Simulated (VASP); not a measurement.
# WC (P-6m2) in VASP: single point with PBEsol

Aim: the single point of WC with PBEsol.

Everything below comes from runs of VASP 6.6.1. Logs are shortened: lines on timing, memory, paths and dates and some standing lists are left out, and cuts for length are marked.

## Step 1: The cell of the first run

Symmetry: P-6m2, No. 187, hexagonal system. The conventional cell has a = 2.908 Å, b = 2.908 Å, c = 2.838 Å, α = 90.00°, β = 90.00°, γ = 120.00°. Within 3.0 Å of W (site symmetry -6m2) lie 6 C at 2.20 Å and 8 W at 2.84 to 2.91 Å. Within 3.0 Å of C (site symmetry -6m2) lie 6 W at 2.20 Å and 8 C at 2.84 to 2.91 Å.

## Step 2: Single point, PBEsol

INCAR

```
PREC = Accurate
ENCUT = 600
EDIFF = 1E-6
ISMEAR = -1
SIGMA = 0.1
LREAL = F
LASPH = T
NELM = 120
ALGO = Normal
ISIF = 2
LWAVE = F
LCHARG = T
GGA = PS
LELF = T
LVHAR = T
NBANDS = 16
GGA_COMPAT = F
```

KPOINTS

```
Automatic mesh
0
Gamma
  13 13 12
```

POSCAR

```
WC
1.0
    2.9079760000      0.0000000000      0.0000000000
   -1.4539880000      2.5183830000      0.0000000000
    0.0000000000      0.0000000000      2.8381460000
W C
1 1
Direct
    0.0000000000      0.0000000000      0.0000000000
    0.6666700000      0.3333300000      0.5000000000
```

Potentials or basis: VASP PAW PBE potentials, release 64 (W_sv, C).

On the command line:

```bash
cat potpaw_PBE.64/W_sv/POTCAR potpaw_PBE.64/C/POTCAR > POTCAR
mpirun -np 1 vasp_std > vasp.out
```

OUTCAR:

```text
PREC = Accurate
   ENCUT = 600
   EDIFF = 1E-6
   ISMEAR = -1
   LREAL = F
   LASPH = T
   NELM = 120
   ISIF = 2
   GGA = PS

 ion  position               nearest neighbor table
   1  0.000  0.000  0.000-   2 2.20   2 2.20   2 2.20   2 2.20   2 2.20   2 2.20
   2  0.667  0.333  0.500-   1 2.20   1 2.20   1 2.20   1 2.20   1 2.20   1 2.20

  LATTYP: Found a hexagonal cell.
 ALAT       =     2.9079760000
 C/A-ratio  =     0.9759867344

  Lattice vectors:

 A1 = (   2.9079760000,   0.0000000000,   0.0000000000)
 A2 = (  -1.4539880000,   2.5183830000,   0.0000000000)
 A3 = (   0.0000000000,   0.0000000000,   2.8381460000)

Analysis of symmetry for initial positions (statically):
=====================================================================
 Subroutine PRICEL returns:
 Original cell was already a primitive cell.

 Routine SETGRP: Setting up the symmetry group for a
 hexagonal supercell.

 Subroutine GETGRP returns: Found  4 space group operations
 (whereof  4 operations were pure point group operations)
 out of a pool of 24 trial point group operations.

The static configuration has the point symmetry C_2v.

Analysis of symmetry for dynamics (positions and initial velocities):
=====================================================================
 Subroutine PRICEL returns:
 Original cell was already a primitive cell.

 Routine SETGRP: Setting up the symmetry group for a
 hexagonal supercell.

 Subroutine GETGRP returns: Found  4 space group operations
 (whereof  4 operations were pure point group operations)
 out of a pool of 24 trial point group operations.

The dynamic configuration has the point symmetry C_2v.

 Subroutine INISYM returns: Found  4 space group operations
 (whereof  4 operations are pure point group operations),
 and found     1 'primitive' translations

----------------------------------------------------------------------------------------

                                     Primitive cell

  volume of cell :      20.7849

  direct lattice vectors                    reciprocal lattice vectors
     2.907976000  0.000000000  0.000000000     0.343881793  0.198540095  0.000000000
    -1.453988000  2.518383000  0.000000000     0.000000000  0.397080190  0.000000000
     0.000000000  0.000000000  2.838146000     0.000000000  0.000000000  0.352342691

  length of vectors
[... 72 lines left out ...]
 SYSTEM =  unknown system
   PREC   = accura    normal or accurate (medium, high low for compatibility)
   ISTART =      0    job   : 0-new  1-cont  2-samecut
   ICHARG =      2    charge: 1-file 2-atom 10-const
   ISPIN  =      1    spin polarized calculation?
   LNONCOLLINEAR =      F non collinear calculations
   LSORBIT =      F    spin-orbit coupling
   LASPH  =      T    aspherical Exc in radial PAW
   ENCUT  =  600.0 eV  44.10 Ry    6.64 a.u.   5.81  5.81  5.67*2*pi/ulx,y,z
   NELM   =    120;   NELMIN=  2; NELMDL= -5     # of ELM steps
   EDIFF  = 0.1E-05   stopping-criterion for ELM
   LREAL  =      F    real-space projection
[... 7 lines left out ...]
   TEBEG  =    0.0;   TEEND  =   0.0 temperature during run
   PSTRESS=    0.0 pullay stress
   NELECT =      18.0000    total number of electrons
   NUPDOWN=      -1.0000    fix difference up-down
   EMIN   =  10.00;   EMAX   =-10.00  energy-range for DOS
   EFERMI =   0.00;   METHOD = LEGACY
   ISMEAR =    -1;   SIGMA  =   0.10  broadening in eV -4-tet -1-fermi 0-gaus
   EFERMI_NEDOS =   21; number of points for ismear=-14 and -15
   IALGO  =     38    algorithm
   IMIX   =      4    mixing-type and parameters
     AMIX     =   0.40;   BMIX     =  1.00
     AMIX_MAG =   1.60;   BMIX_MAG =  1.00
  volume/ion in A,a.u.               =      10.39        70.13
  Fermi-wavevector in a.u.,A,eV,Ry     =   1.560450  2.948823 33.130248  2.435005
  Thomas-Fermi vector in A             =   2.663660
   LORBIT       =      0    0 simple, 1 ext, 2 COOP (PROOUT), +10 PAW based schemes
   GGA     = PS    functional components
   LHFCALC =     F    Hartree Fock is set to
   AEXX    =    0.0000 exact exchange contribution
   IVDW    =     0    specifies the selected vdW correction
   LEPSILON=     F    determine dielectric tensor
   LRPA    =     F    only Hartree local field effects (RPA)
 non-spin polarized calculation
  energy-cutoff  :      600.00
  volume of cell :       20.78
 maximum number of plane-waves:       707
   NGX = 11   NGY = 11   NGZ = 11

 number of electron      18.0000000 magnetization

 Free energy of the ion-electron system (eV)
  ---------------------------------------------------
  ext. energy  EPLUGINS =         0.00000000
  ---------------------------------------------------
  free energy    TOTEN  =       -23.90488307 eV

  energy without entropy =      -23.89501961  energy(sigma->0) =      -23.89995134

 E-fermi :  10.9208     XC(G=0): -13.9190

 val. band max:       10.9148374787   @ k =   0.0769   0.0769   0.5000
 cond. band min:      10.9462584929   @ k =  -0.4615   0.4615   0.4167
 fundamental gap:      0.0314210142
 Fermi energy:        10.9208005065

 k-point     1 :       0.0000    0.0000    0.0000
  band No.  band energies     occupation
      1     -63.0264      2.00000
      2     -27.0140      2.00000
      3     -26.9100      2.00000
      4     -26.9100      2.00000
      5      -3.5071      2.00000
      6       6.5888      2.00000
[... 433 lines left out ...]
      3     -27.0860      2.00000
      4     -26.9244      2.00000
      5      -0.9684      2.00000
      6       4.5316      2.00000
[... 8 lines left out ...]
     15      25.8884      0.00000
     16      27.4050      0.00000

 [... further k-points ...]

------------------------ aborting loop because EDIFF is reached ----------------------------------------

  FORCE on cell =-STRESS in cart. coord.  units (eV):
  Direction    XX          YY          ZZ          XY          YZ          ZX
  --------------------------------------------------------------------------------------
  -------------------------------------------------------------------------------------
  Total       -0.3439769     -0.3440807     -0.4774591     -0.0000894      0.0000000      0.0000000
  in kB      -26.5150585    -26.5230547    -36.8043700     -0.0068900      0.0000000      0.0000000
  external PRESSURE =     -29.9474944 kB  Pullay stress =       0.0000000 kB

 VOLUME and BASIS-vectors are now :
 -----------------------------------------------------------------------------
  energy-cutoff  :      600.00
  volume of cell :       20.78
      direct lattice vectors                 reciprocal lattice vectors
     2.907976000  0.000000000  0.000000000     0.343881793  0.198540095  0.000000000
    -1.453988000  2.518383000  0.000000000     0.000000000  0.397080190  0.000000000
     0.000000000  0.000000000  2.838146000     0.000000000  0.000000000  0.352342691

 POSITION                                       TOTAL-FORCE (eV/Angst)
 -----------------------------------------------------------------------------------
      0.00000      0.00000      0.00000         0.000229     -0.000132      0.000000
      1.45400      0.83945      1.41907        -0.000229      0.000132      0.000000
 -----------------------------------------------------------------------------------
    total drift:                                0.000004      0.000005      0.000000

  FREE ENERGIE OF THE ION-ELECTRON SYSTEM (eV)
  ---------------------------------------------------
  free  energy   TOTEN  =       -23.9048830680 eV

  energy  without entropy=      -23.8950196124  energy(sigma->0) =      -23.89995134
```

stdout:

```text
POSCAR found type information on POSCAR W C
 POSCAR found :  2 types and       2 ions
 scaLAPACK will be used
 -----------------------------------------------------------------------------
|                                                                             |
|                                                                             |
|     You enforced a specific xc type in the INCAR file but a different       |
|     I HOPE YOU KNOW WHAT YOU ARE DOING!                                     |
|                                                                             |
 -----------------------------------------------------------------------------

 LDA part: xc-table for (Slater+PW92), standard interpolation
 POSCAR, INCAR and KPOINTS ok, starting setup
 FFT: planning ... GRIDC
 FFT: planning ... GRID_SOFT
 FFT: planning ... GRID
 WAVECAR not read
 entering main loop
```

Wall time 68 s (1 thread of Intel Xeon 8481C, shared host); peak memory 0.25 GiB.

What came out:

```yaml
Free_energy: -23.9049 eV
Pressure: -3.0 GPa
Band_gap_on_the_k_mesh: zero (bands 9 and 10 overlap by 1.26 eV)
```

Caveat: the PAW data sets were made with another functional, which shifts forces and pressure a little; spin-orbit coupling is left out, which moves the levels of the heavy elements.

The gap in the log of VASP goes by the Fermi energy; the results here count the filled bands.